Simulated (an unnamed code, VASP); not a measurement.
## ZrS2: VASP beside the unnamed code

The input POSCAR:

```
ZrS2
1.0
    3.6743619265      0.0000000000      0.0000000000
   -1.8371809632      3.3081015655      0.0000000000
    0.0000000000      0.0000000000      5.8571358122
Zr S
1 2
Direct
    0.0000000000      0.0000000000      0.0000000000
    0.6688608621      0.3377217243      0.7592826426
    0.3311391379      0.6622782757      0.2407173574
```

INCAR.step1

```
SYSTEM = ZrS2
  ALGO = Normal
  EDIFF = 1E-5
  ENCUT = 550
  GGA = PE
  GGA_COMPAT = .FALSE.
  ISMEAR = 0
  LASPH = .TRUE.
  LCHARG = .FALSE.
  LREAL = .FALSE.
  LWAVE = .TRUE.
  NBANDS = 19
  NELM = 120
  PREC = Accurate
  SIGMA = 0.01
```

The input INCAR.step2:

```
SYSTEM = ZrS2
  ALGO = Normal
  EDIFF = 1E-6
  ENCUT = 550
  GGA_COMPAT = .FALSE.
  ISIF = 2
  ISMEAR = 0
  ISTART = 1
  LASPH = .TRUE.
  LCHARG = .FALSE.
  LMIXTAU = .TRUE.
  LREAL = .FALSE.
  LWAVE = .FALSE.
  METAGGA = R2SCAN
  NBANDS = 19
  NELM = 120
  PREC = Accurate
  SIGMA = 0.01
```

File KPOINTS:

```
k-points
0
G
  12 12 4
  0 0 0
```

Input for the unnamed code:

```yaml
crystal:
  lattice:
    - [3.6743619265, 0.0, 0.0]
    - [-1.8371809632, 3.3081015655, 0.0]
    - [0.0, 0.0, 5.8571358122]
  atoms:
    - { symbol: Zr, position: [0.0, 0.0, 0.0] }
    - { symbol: S, position: [0.6688608621, 0.3377217243, 0.7592826426] }
    - { symbol: S, position: [0.3311391379, 0.6622782757, 0.2407173574] }
kpoints:
  mp_grid: { grid: [12, 12, 4] }
  band_path:
    path:
      - [0.0, 0.0, 0.0]
      - [0.5, 0.0, 0.0]
      - [0.3333333333, 0.3333333333, 0.0]
      - [0.0, 0.0, 0.5]
      - [0.5, 0.0, 0.5]
      - [0.3333333333, 0.3333333333, 0.5]
      - [-0.098958, 0.046875, 0.0]
      - [0.0, 0.5, 0.5]
    npoints: 1
hamiltonian:
  xc: r2scan
scf:
  occupations: { method: fixed }
  n_extra_bands: 4
output:
  forces: true
  stress: true
  eigenvalues: true
  write_density: true
  write_potential: true
  elf: true
  volumetric_format: npy
```

Change from the starting cell: uniaxial_y strain +4.0%.

Alike in both runs: task single point; functional r2SCAN; k mesh 12 × 12 × 4; no spin polarisation.

|  | VASP | unnamed code |
| --- | --- | --- |
| version | VASP 6.6.1 | unnamed code |
| potentials or method | VASP PAW PBE potentials, release 64 (Zr_sv, S) | plane waves, PAW |
| plane-wave cutoff (eV) | 550 | 500 |
| occupations | gaussian, width 0.01 eV | fixed |
| valence electrons in the cell | 24 | 24 |

```tsv
	VASP	unnamed code	unnamed code less VASP
gap on the k mesh at the Fermi level (eV)	1.24	1.23	-0.002
pressure (GPa)	-1.3	-1.3	+0.03
traceless stress, the component that is largest in VASP (GPa)	-3.06	-3.04	+0.018
rms of the force components (eV/Å)	0.016	0.017	+0.0011
```

VASP's potentials were made for PBE, not for r2SCAN. Atom by atom the forces differ by 0.001 eV/Å (rms over components).

Time and hardware:

- unnamed code: 7.7 s of wall time on 4 threads of an Intel Xeon Platinum 8259CL (Skylake/Cascade Lake), started by `dft run input.yaml --threads 4 --pin off --max-ram 5529MiB --backend cpu --events-out ev --progress --plain --runs-dir out`.

Each run was timed once on a shared host, so it is rough. A run may also have computed things that aren't shown. The unnamed code was a development build.
